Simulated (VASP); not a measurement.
Al2Au, 6 atoms in the cell. It takes space group Fd-3m (No. 227, cubic). Conventional cell: a = 7.953 Å, b = 7.953 Å, c = 7.953 Å, α = 90.00°, β = 90.00°, γ = 90.00°. Within 2.3 Å of Al (site symmetry -3m) lie 2 Au at 1.72 Å. Within 2.3 Å of Au (site symmetry -43m) lie 4 Al at 1.72 Å. 

- Program: VASP 6.6.1
- Task: single point
- Functional: PBE
- Potentials or basis: VASP PAW PBE potentials, release 64 (Al, Au)
- Cutoff: 500 eV
- k mesh: 4 × 4 × 4
- Occupations: gaussian, width 0.1 eV
- Spin: no spin polarisation
- Dipole correction: no
- Further INCAR settings: ALGO = Normal; EDIFF = 1e-06; NBANDS = 26

Potentials or basis: VASP PAW PBE potentials, release 64 (Al, Au).

The run is started by

```sh
$ cat potpaw_PBE.64/Al/POTCAR potpaw_PBE.64/Au/POTCAR > POTCAR
$ mpirun -np 1 vasp_std > vasp.out
```

Hardware: 1 thread of Intel Xeon 8481C, on a shared host.

Task: Estimate the wall time of this run.

Result: Run time: 33 s on 1 thread of Intel Xeon 8481C (shared host), peak memory 0.25 GiB. Counts: scf iterations 15, k points 8.
